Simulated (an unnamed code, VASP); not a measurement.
**TePb3Se2 in VASP and in the unnamed code**

INCAR

```
  ALGO = Normal
  EDIFF = 1E-6
  EDIFFG = -0.04
  ENCUT = 600
  GGA = PE
  IBRION = 2
  ISIF = 3
  ISMEAR = 0
  LASPH = T
  LCHARG = F
  LREAL = F
  LWAVE = F
  NELM = 80
  NSW = 90
  PREC = Accurate
  SIGMA = 0.1
```

File KPOINTS:

```
k-points
0
Gamma
  6 6 2
```

POSCAR

```
TePb3Se2
1.0
    4.4270304400      0.0000000000      0.0000000000
   -2.2135152200      3.8339208200      0.0000000000
    0.0000000000      0.0000000000     10.8439656500
Te Pb Se
1 3 2
Direct
    0.0000000000      0.0000000000      0.5000000000
    0.3333333300      0.6666666700      0.6666666700
    0.6666666700      0.3333333300      0.3333333300
    0.0000000000      0.0000000000      0.0000000000
    0.3333333300      0.6666666700      0.1666666700
    0.6666666700      0.3333333300      0.8333333300
```

Input for the unnamed code:

```yaml
crystal:
  lattice:
    - [4.42703044, 0.0, 0.0]
    - [-2.21351522, 3.83392082, 0.0]
    - [0.0, 0.0, 10.84396565]
  atoms:
    - { symbol: Te, position: [0.0, 0.0, 0.5] }
    - { symbol: Pb, position: [0.33333333, 0.66666667, 0.66666667] }
    - { symbol: Pb, position: [0.66666667, 0.33333333, 0.33333333] }
    - { symbol: Pb, position: [0.0, 0.0, 0.0] }
    - { symbol: Se, position: [0.33333333, 0.66666667, 0.16666667] }
    - { symbol: Se, position: [0.66666667, 0.33333333, 0.83333333] }
basis:
  ecutwfc: 420
kpoints:
  mp_grid: { grid: [6, 6, 2] }
hamiltonian:
  xc: pbe
scf:
  occupations: { method: gaussian, width: 0.1 }
  lower_state_search: "off"
output:
  forces: true
  stress: true
  eigenvalues: true
relax:
  adjacent_minimum: "off"
  f_tol: 0.04
  max_steps: 70
  cell: { stress_tol: 0.4 }
```

Alike in both runs: task relaxation of cell and atoms; functional PBE; k mesh 6 × 6 × 2; occupations gaussian, width 0.1 eV; no spin polarisation.

|  | VASP | unnamed code |
| --- | --- | --- |
| version | VASP 6.6.1 | unnamed code |
| potentials or method | VASP PAW PBE potentials, release 64 (Te, Pb_d, Se) | scalar-relativistic, plane waves, PAW |
| plane-wave cutoff (eV) | 600 | 420 |
| valence electrons in the cell | 60 | 90 |

```csv
,VASP,unnamed code,unnamed code less VASP
"gap on the k mesh at the Fermi level, each at its own relaxed structure (eV)",0.56,0.58,+0.018
relaxed volume (Å³/atom),31.65,31.82,+0.175
relaxed length of the cell vector where the two differ most in proportion (Å),4.472,4.484,+0.0119
```

VASP's potentials hold 60 valence electrons a cell and the unnamed code's 90, so a difference there can come from the potentials and not from the codes.

Neither program's run includes spin-orbit coupling.

Time and hardware:

- unnamed code: 36 s of wall time on 1 thread of an Intel Xeon Platinum 8259CL (Skylake/Cascade Lake), started by `dft run input.yaml --threads 1 --pin off --max-ram 2560MiB --backend cpu --events-out ev --progress --plain --runs-dir out`.

Each run was timed once on a host shared with other jobs, which can slow it. The unnamed code's time covers its whole relaxation, of 4 steps. The unnamed code was a development build. These times show the scale of the cost.
